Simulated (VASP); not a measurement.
Set up this calculation in VASP 6.6.1, as the native input.

```
Task                   : single point
Functional             : LDA
Potentials or basis    : VASP PAW LDA potentials, release 64 (Ta_sv_GW, N)
Cutoff                 : 700 eV
k mesh                 : 4 × 4 × 7
Occupations            : gaussian, width 0.05 eV
Spin                   : collinear spin
Starting moments       : [2.0, 2.0, 2.0, 0.0, 0.0, 0.0] μB
Hubbard terms          : Ta d U = 4.0 eV
Dipole correction      : no
Further INCAR settings : ALGO = Normal; EDIFF = 1e-06; NBANDS = 40
```

The structure of TaN lies in POSCAR:

```
TaN
1.0
    5.1850002000      0.0000000000      0.0000000000
   -2.5925001000      4.4903418900      0.0000000000
    0.0000000000      0.0000000000      2.9080005300
Ta N
3 3
Direct
    0.0000000000      0.0000000000      0.0000000000
    0.3333333333      0.6666666667      0.5000000000
    0.6666666667      0.3333333333      0.5000000000
    0.5000000000      0.0000000000      0.0000000000
    0.5000000000      0.5000000000      0.0000000000
    0.0000000000      0.5000000000      0.0000000000
```

The input as run:

INCAR

```
SYSTEM = TaN
ALGO = Normal
EDIFF = 1E-6
ENCUT = 700
GGA_COMPAT = .FALSE.
ISIF = 2
ISMEAR = 0
ISPIN = 2
LASPH = .TRUE.
LCHARG = .FALSE.
LDAU = .TRUE.
LDAUJ = 0 0
LDAUL = 2 -1
LDAUPRINT = 1
LDAUTYPE = 2
LDAUU = 4 0
LMAXMIX = 4
LORBIT = 11
LREAL = .FALSE.
LWAVE = .FALSE.
MAGMOM = 2 2 2 0 0 0
NBANDS = 40
NELM = 200
PREC = Accurate
SIGMA = 0.05
```

KPOINTS

```
k-points
0
G
  4 4 7
  0 0 0
```

Potentials or basis: VASP PAW LDA potentials, release 64 (Ta_sv_GW, N).

Command:

```bash
$ cat potpaw_LDA.64/Ta_sv_GW/POTCAR potpaw_LDA.64/N/POTCAR > POTCAR
$ mpirun -np 1 vasp_std > vasp.out
```

It gave:

* Pressure: 8.6 GPa
* Band gap on the k mesh: zero (filled and empty bands overlap)
* Net moment: 0.00 μB per cell
* Valence electrons inside the program's atomic spheres: Ta 11.29, 11.73 (each value once); N 3.79

Caveat: the cell stands under pressure; spin-orbit coupling is left out, which moves the levels of the heavy elements.

Wall time 2.5 min on 1 thread of Intel(R) Xeon(R) 6975P-C (Granite Rapids) (shared host), peak memory 0.29 GiB.
